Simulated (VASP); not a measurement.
# Ti6H in VASP: a series of runs

Runs on Ti6H. Level: PBE. Tasks: single point.

All numbers are computed with VASP 6.6.1; they aren't measurements. Logs are shortened: lines on timing, memory, paths and dates and some standing lists are left out, and cuts for length are marked.

## Step 1: The cell of the first run

The cell holds a slab with vacuum, 7 atoms: a = 2.832 Å, b = 4.580 Å, c = 23.551 Å, α = 90.00°, β = 90.00°, γ = 90.00°.

## Step 2: Single point, PBE

File INCAR:

```
SYSTEM = Ti6H
PREC = Accurate ; ENCUT = 520
EDIFF = 1E-6 ; ISMEAR = 0
SIGMA = 0.1 ; LREAL = .FALSE.
LASPH = .TRUE. ; NELM = 60
ALGO = Normal ; ISIF = 2
LWAVE = .FALSE. ; LCHARG = .FALSE.
LDIPOL = .TRUE. ; IDIPOL = 3
DIPOL = 0.5 0.5 0.339 ; GGA = PE
NBANDS = 46
```

File KPOINTS:

```
regular mesh
0
G
  9 6 1
  0 0 0
```

File POSCAR:

```
Ti6H
1.0
    2.8321726458      0.0000000000      0.0000000000
    0.0000000000      4.5795363026      0.0000000000
    0.0000000000      0.0000000000     23.5510893874
Ti H
6 1
Direct
    0.5000000000      0.0000000000      0.1698435233
    0.0000000000      0.5000000000      0.2259767339
    0.5000000000      0.0000000000      0.2821099444
    0.5000000000      0.5000000000      0.3394934593
    0.0000000000      0.0000000000      0.3940191404
    0.5000000000      0.5000000000      0.4480085492
    0.7500000000      0.7500000000      0.5146721321
```

Potentials or basis: VASP PAW PBE potentials, release 64 (Ti_sv, H).

Command:

```sh
cat potpaw_PBE.64/Ti_sv/POTCAR potpaw_PBE.64/H/POTCAR > POTCAR
mpirun -np 1 vasp_std > vasp.out
```

OUTCAR:

```text
SYSTEM = Ti6H
   PREC = Accurate
   ENCUT = 520
   EDIFF = 1E-6
   ISMEAR = 0
   LREAL = .FALSE.
   LASPH = .TRUE.
   NELM = 60
   ISIF = 2
   GGA = PE

 ion  position               nearest neighbor table
   1  0.500  0.000  0.170-   3 2.64
   2  0.000  0.500  0.226-
   3  0.500  0.000  0.282-   1 2.64   4 2.66   4 2.66
   4  0.500  0.500  0.339-   6 2.56   3 2.66   3 2.66
   5  0.000  0.000  0.394-
   6  0.500  0.500  0.448-   4 2.56
   7  0.750  0.750  0.515-

  LATTYP: Found a simple orthorhombic cell.
 ALAT       =     2.8321726458
 B/A-ratio  =     1.6169693290
 C/A-ratio  =     8.3155556997

  Lattice vectors:

 A1 = (   2.8321726458,   0.0000000000,   0.0000000000)
 A2 = (   0.0000000000,   4.5795363026,   0.0000000000)
 A3 = (   0.0000000000,   0.0000000000,  23.5510893874)

Analysis of symmetry for initial positions (statically):
=====================================================================
 Subroutine PRICEL returns:
 Original cell was already a primitive cell.

 Routine SETGRP: Setting up the symmetry group for a
 simple orthorhombic supercell.

 Subroutine GETGRP returns: Found  1 space group operations
 (whereof  1 operations were pure point group operations)
 out of a pool of  8 trial point group operations.

The static configuration has the point symmetry C_1 .

Analysis of symmetry for dynamics (positions and initial velocities):
=====================================================================
 Subroutine PRICEL returns:
 Original cell was already a primitive cell.

 Routine SETGRP: Setting up the symmetry group for a
 simple orthorhombic supercell.

 Subroutine GETGRP returns: Found  1 space group operations
 (whereof  1 operations were pure point group operations)
 out of a pool of  8 trial point group operations.

The dynamic configuration has the point symmetry C_1 .

 Subroutine INISYM returns: Found  1 space group operations
 (whereof  1 operations are pure point group operations),
 and found     1 'primitive' translations

----------------------------------------------------------------------------------------

                                     Primitive cell

  volume of cell :     305.4585
[... 105 lines left out ...]
   ISIF   =      2    stress and relaxation
   ISYM   =      2    0-nonsym 1-usesym 2-fastsym
   POTIM  = 0.5000    time-step for ionic-motion
   TEBEG  =    0.0;   TEEND  =   0.0 temperature during run
   PSTRESS=    0.0 pullay stress
   NELECT =      73.0000    total number of electrons
   NUPDOWN=      -1.0000    fix difference up-down
   EMIN   =  10.00;   EMAX   =-10.00  energy-range for DOS
   EFERMI =   0.00;   METHOD = LEGACY
   ISMEAR =     0;   SIGMA  =   0.10  broadening in eV -4-tet -1-fermi 0-gaus
   EFERMI_NEDOS =   21; number of points for ismear=-14 and -15
   IALGO  =     38    algorithm
   IMIX   =      4    mixing-type and parameters
     AMIX     =   0.40;   BMIX     =  1.00
     AMIX_MAG =   1.60;   BMIX_MAG =  1.00
  volume/ion in A,a.u.               =      43.64       294.48
  Fermi-wavevector in a.u.,A,eV,Ry     =   1.015933  1.919835 14.042842  1.032120
  Thomas-Fermi vector in A             =   2.149247
   LORBIT       =      0    0 simple, 1 ext, 2 COOP (PROOUT), +10 PAW based schemes
   GGA     = PE    functional components
   LHFCALC =     F    Hartree Fock is set to
   AEXX    =    0.0000 exact exchange contribution
   IVDW    =     0    specifies the selected vdW correction
   LEPSILON=     F    determine dielectric tensor
   LRPA    =     F    only Hartree local field effects (RPA)
 non-spin polarized calculation
 Gauss-broadening in eV      SIGMA  =   0.10
  energy-cutoff  :      520.00
  volume of cell :      305.46
 maximum number of plane-waves:      8274
 NGX is ok and might be reduce to    24

 dipolmoment           0.000000      0.000000     -0.457645 electrons x Angstroem

 number of electron      73.0000008 magnetization

 dipolmoment           0.000000      0.000000      0.150602 electrons x Angstroem

 Free energy of the ion-electron system (eV)
  ---------------------------------------------------
  ext. energy  EPLUGINS =         0.00000000
  ---------------------------------------------------
  free energy    TOTEN  =       -46.53551439 eV

  energy without entropy =      -46.48876575  energy(sigma->0) =      -46.51214007

 E-fermi :  -0.0101     XC(G=0):  -4.9671

 val. band max:       -0.0153408667   @ k =   0.2222   0.5000   0.0000
 cond. band min:      -0.0009175058   @ k =   0.2222   0.0000   0.0000
 fundamental gap:      0.0144233609
 Fermi energy:        -0.0101168022

 k-point     1 :       0.0000    0.0000    0.0000
  band No.  band energies     occupation
      1     -56.9822      2.00000
      2     -56.8925      2.00000
      3     -56.8648      2.00000
      4     -56.8050      2.00000
      5     -56.6158      2.00000
      6     -56.4990      2.00000
[... 1165 lines left out ...]
     45       1.2252      0.00000
     46       1.4730      0.00000

 [... further k-points ...]

------------------------ aborting loop because EDIFF is reached ----------------------------------------

 vacuum level on the upper side and lower side of the slab       (xc-potential included)         1.019        -1.036

  FORCE on cell =-STRESS in cart. coord.  units (eV):
  Direction    XX          YY          ZZ          XY          YZ          ZX
  --------------------------------------------------------------------------------------
  -------------------------------------------------------------------------------------
  Total       -2.4311041     -5.9364572     -3.2528083      0.3215391     -0.8524953      0.7813652
  in kB      -12.7515184    -31.1376397    -17.0614849      1.6865223     -4.4714703      4.0983818
  external PRESSURE =     -20.3168810 kB  Pullay stress =       0.0000000 kB

 VOLUME and BASIS-vectors are now :
 -----------------------------------------------------------------------------
  energy-cutoff  :      520.00
  volume of cell :      305.46
      direct lattice vectors                 reciprocal lattice vectors
     2.832172646  0.000000000  0.000000000     0.353085820  0.000000000  0.000000000
     0.000000000  4.579536303  0.000000000     0.000000000  0.218362719  0.000000000
     0.000000000  0.000000000 23.551089387     0.000000000  0.000000000  0.042460881

 POSITION                                       TOTAL-FORCE (eV/Angst)
 -----------------------------------------------------------------------------------
      1.41609      0.00000      4.00000         0.000304      0.006532      0.419153
      0.00000      2.28977      5.32200         0.002506      0.029519     -0.006987
      1.41609      0.00000      6.64400         0.027154     -0.061830     -0.356954
      1.41609      2.28977      7.99544        -0.033512      0.050784     -0.045470
      0.00000      0.00000      9.27958        -0.190713     -0.244035     -0.005812
      1.41609      2.28977     10.55109        -0.171582      0.905403      1.287011
      2.12413      3.43465     12.12109         0.365842     -0.686372     -1.290942
 -----------------------------------------------------------------------------------
    total drift:                                0.000011      0.000010      0.001890

  FREE ENERGIE OF THE ION-ELECTRON SYSTEM (eV)
  ---------------------------------------------------
  free  energy   TOTEN  =       -46.5355143945 eV

  energy  without entropy=      -46.4887657470  energy(sigma->0) =      -46.51214007

 vacuum level on the upper side and lower side of the slab         5.496         3.395
```

stdout:

```text
POSCAR found type information on POSCAR TiH
 POSCAR found :  2 types and       7 ions
 scaLAPACK will be used
 LDA part: xc-table for (Slater+PW92), standard interpolation
 POSCAR, INCAR and KPOINTS ok, starting setup
 FFT: planning ... GRIDC
 FFT: planning ... GRID_SOFT
 FFT: planning ... GRID
 WAVECAR not read
 entering main loop
```

It took 9.3 min on 1 thread of Intel Xeon 6975P-C (Granite Rapids), shared host; peak memory 0.54 GiB.

What came out:

| Quantity | Value |
| --- | --- |
| Free energy | -46.5355 eV |
| Largest force | 1.583 eV/Å |
| Band gap on the k mesh | zero (an odd number of electrons rules out a gap without spin polarisation) |

Forces in eV/Å, atoms in the order of the input:
```
Ti   0.000  0.007  0.419
Ti   0.003  0.030 -0.007
Ti   0.027 -0.062 -0.357
Ti  -0.034  0.051 -0.045
Ti  -0.191 -0.244 -0.006
Ti  -0.172  0.905  1.287
H    0.366 -0.686 -1.291
```

Levels at points of the mesh, in eV from the Fermi level:
| k point | band 35 | band 36 | band 37 | band 38 | band 39 | band 40 |
| --- | --- | --- | --- | --- | --- | --- |
| (0.00, 0.00, 0.00) | -0.42 | -0.13 | 0.03 | 0.10 | 0.26 | 0.34 |
| (0.00, 0.50, 0.00) | -0.26 | -0.22 | 0.08 | 0.25 | 0.34 | 0.46 |

## Step 3: Single point, PBE

File INCAR:

```
PREC = Accurate
ENCUT = 520
EDIFF = 1E-6
ISMEAR = 0
SIGMA = 0.1
LREAL = False
LASPH = True
NELM = 80
ALGO = Normal
ISIF = 2
LWAVE = False
LCHARG = False
LDIPOL = True
IDIPOL = 3
DIPOL = 0.5 0.5 0.345
GGA = PE
NBANDS = 46
```

File KPOINTS:

```
Automatic mesh
0
Gamma
  9 6 1
```

Edit POSCAR of step 2 so:

```diff
@@ -14,2 +14,2 @@
     0.5000000000      0.5000000000      0.4480085492
-    0.7500000000      0.7500000000      0.5146721321
+    0.7500000000      0.7500000000      0.5528869248
```

Potentials or basis: VASP PAW PBE potentials, release 64 (Ti_sv, H).

Command:

```sh
cat potpaw_PBE.64/Ti_sv/POTCAR potpaw_PBE.64/H/POTCAR > POTCAR
mpirun -np 1 vasp_std > vasp.out
```

OUTCAR:

```text
PREC = Accurate
   ENCUT = 520
   EDIFF = 1E-6
   ISMEAR = 0
   LREAL = False
   LASPH = True
   NELM = 80
   ISIF = 2
   GGA = PE

 ion  position               nearest neighbor table
   1  0.500  0.000  0.170-   3 2.64
   2  0.000  0.500  0.226-
   3  0.500  0.000  0.282-   1 2.64   4 2.66   4 2.66
   4  0.500  0.500  0.339-   6 2.56   3 2.66   3 2.66
   5  0.000  0.000  0.394-
   6  0.500  0.500  0.448-   4 2.56
   7  0.750  0.750  0.553-

  LATTYP: Found a simple orthorhombic cell.
 ALAT       =     2.8321726458
 B/A-ratio  =     1.6169693290
 C/A-ratio  =     8.3155556997

  Lattice vectors:

 A1 = (   2.8321726458,   0.0000000000,   0.0000000000)
 A2 = (   0.0000000000,   4.5795363026,   0.0000000000)
 A3 = (   0.0000000000,   0.0000000000,  23.5510893874)

Analysis of symmetry for initial positions (statically):
=====================================================================
 Subroutine PRICEL returns:
 Original cell was already a primitive cell.

 Routine SETGRP: Setting up the symmetry group for a
 simple orthorhombic supercell.

 Subroutine GETGRP returns: Found  1 space group operations
[... 191 lines left out ...]
      3     -57.0633      2.00000
      4     -56.9949      2.00000
      5     -56.8205      2.00000
      6     -56.7039      2.00000
[... 1165 lines left out ...]
     45       1.0160      0.00000
     46       1.2420      0.00000

 [... further k-points ...]

------------------------ aborting loop because EDIFF is reached ----------------------------------------

 vacuum level on the upper side and lower side of the slab       (xc-potential included)         1.231        -1.562

  FORCE on cell =-STRESS in cart. coord.  units (eV):
  Direction    XX          YY          ZZ          XY          YZ          ZX
  --------------------------------------------------------------------------------------
  -------------------------------------------------------------------------------------
  Total       -3.4183959     -6.0917603     -3.9470997     -0.0371810     -1.1081945      0.1952998
  in kB      -17.9300174    -31.9522286    -20.7031511     -0.1950200     -5.8126521      1.0243780
  external PRESSURE =     -23.5284657 kB  Pullay stress =       0.0000000 kB

 VOLUME and BASIS-vectors are now :
 -----------------------------------------------------------------------------
  energy-cutoff  :      520.00
  volume of cell :      305.46
      direct lattice vectors                 reciprocal lattice vectors
     2.832172646  0.000000000  0.000000000     0.353085820  0.000000000  0.000000000
     0.000000000  4.579536303  0.000000000     0.000000000  0.218362719  0.000000000
     0.000000000  0.000000000 23.551089387     0.000000000  0.000000000  0.042460881

 POSITION                                       TOTAL-FORCE (eV/Angst)
 -----------------------------------------------------------------------------------
      1.41609      0.00000      4.00000         0.005268      0.006139      0.408341
      0.00000      2.28977      5.32200         0.002243      0.025571     -0.018188
      1.41609      0.00000      6.64400         0.003110     -0.035337     -0.368509
      1.41609      2.28977      7.99544        -0.033501      0.003256     -0.033440
      0.00000      0.00000      9.27958        -0.039696     -0.065631     -0.142847
      1.41609      2.28977     10.55109         0.014970      0.530615      1.388703
      2.12413      3.43465     13.02109         0.047606     -0.464612     -1.234059
 -----------------------------------------------------------------------------------
    total drift:                               -0.000007      0.000025      0.001789

  FREE ENERGIE OF THE ION-ELECTRON SYSTEM (eV)
  ---------------------------------------------------
  free  energy   TOTEN  =       -45.2021522120 eV

  energy  without entropy=      -45.1535730939  energy(sigma->0) =      -45.17786265

 vacuum level on the upper side and lower side of the slab         5.922         3.060
```

OSZICAR:

```text
N       E                     dE             d eps       ncg     rms          rms(c)
DAV:   1     0.881342382396E+03    0.88134E+03   -0.39365E+04  3048   0.156E+03
DAV:   2     0.705084111812E+02   -0.81083E+03   -0.79641E+03  2700   0.506E+02
DAV:   3    -0.312993852116E+02   -0.10181E+03   -0.99658E+02  4224   0.158E+02
[... 25 lines left out ...]
DAV:  29    -0.452021450083E+02   -0.60402E-05   -0.66782E-07  1896   0.500E-03    0.743E-04
DAV:  30    -0.452021485969E+02   -0.35887E-05   -0.32359E-07  1824   0.289E-03    0.552E-04
DAV:  31    -0.452021502378E+02   -0.16409E-05   -0.12400E-07  1792   0.199E-03    0.537E-04
DAV:  32    -0.452021513247E+02   -0.10869E-05   -0.79542E-08  1780   0.155E-03    0.387E-04
DAV:  33    -0.452021522120E+02   -0.88724E-06   -0.52413E-08  1748   0.988E-04
   1 F= -.45202152E+02 E0= -.45177863E+02  d E =-.485791E-01
```

stdout:

```text
POSCAR found type information on POSCAR TiH
 POSCAR found :  2 types and       7 ions
 scaLAPACK will be used
 LDA part: xc-table for (Slater+PW92), standard interpolation
 POSCAR, INCAR and KPOINTS ok, starting setup
 FFT: planning ... GRIDC
 FFT: planning ... GRID_SOFT
 FFT: planning ... GRID
 WAVECAR not read
 entering main loop
```

Run time: 9 min. Hardware: 1 thread of Intel Xeon 6975P-C (Granite Rapids), shared host; peak memory 0.54 GiB.

What came out:

* Free energy: -45.2022 eV
* Largest force: 1.487 eV/Å
* Band gap on the k mesh: zero (an odd number of electrons rules out a gap without spin polarisation)

Forces in eV/Å, atoms in the order of the input:
```
Ti   0.005  0.006  0.408
Ti   0.002  0.026 -0.018
Ti   0.003 -0.035 -0.369
Ti  -0.034  0.003 -0.033
Ti  -0.040 -0.066 -0.143
Ti   0.015  0.531  1.389
H    0.048 -0.465 -1.234
```

## Step 4: Single point, PBE

File INCAR:

```
ALGO = Normal
DIPOL = 0.5 0.5 0.352
EDIFF = 1E-7
ENCUT = 520
GGA = PE
IDIPOL = 3
ISIF = 2
ISMEAR = 0
LASPH = True
LCHARG = False
LDIPOL = True
LREAL = False
LWAVE = False
NBANDS = 46
NELM = 100
PREC = Accurate
SIGMA = 0.1
```

File KPOINTS:

```
k-points
0
Gamma
  9 6 1
```

Edit POSCAR of step 3 so:

```diff
@@ -14,2 +14,2 @@
     0.5000000000      0.5000000000      0.4480085492
-    0.7500000000      0.7500000000      0.5528869248
+    0.7500000000      0.7500000000      0.6038399818
```

Command:

```sh
cat potpaw_PBE.64/Ti_sv/POTCAR potpaw_PBE.64/H/POTCAR > POTCAR
mpirun -np 1 vasp_std > vasp.out
```

It took 11 min on 1 thread of Intel Xeon 6975P-C (Granite Rapids), shared host; peak memory 0.54 GiB.

The run converged. Its results:

| Item | Value |
| --- | --- |
| Free energy | -44.3259 eV |
| Largest force | 0.483 eV/Å |
| Band gap on the k mesh | zero (an odd number of electrons rules out a gap without spin polarisation) |

Forces on the atoms (eV/Å):
```
Ti   0.000  0.001  0.371
Ti   0.000  0.005  0.018
Ti   0.001 -0.004 -0.359
Ti  -0.003 -0.012 -0.069
Ti  -0.002 -0.002 -0.105
Ti   0.002  0.095  0.474
H    0.002 -0.083 -0.330
```

Levels at points of the mesh, in eV from the Fermi level:
```csv
k point,band 33,band 34,band 35,band 36,band 37,band 38,band 39,band 40
"(0.00, 0.00, 0.00)",-0.71,-0.69,-0.60,-0.16,-0.02,0.07,0.20,0.34
"(0.00, 0.50, 0.00)",-0.51,-0.46,-0.39,-0.25,-0.23,0.24,0.28,0.40
```

## Step 5: The runs side by side

```csv
cell,gap on the mesh (eV),largest force (eV/Å)
"as given, atomic positions A",none,1.58
"as given, atomic positions B",none,1.49
"as given, atomic positions C",none,0.48
```

Alike in all rows: task single point; level PBE; potentials or basis VASP PAW PBE potentials, release 64 (Ti_sv, H); no spin polarisation; k mesh 9 × 6 × 1; cutoff (eV) 520; smearing gaussian 0.1 eV.

Total energies depend on the potentials used, so only differences within one code and one set of settings carry meaning.
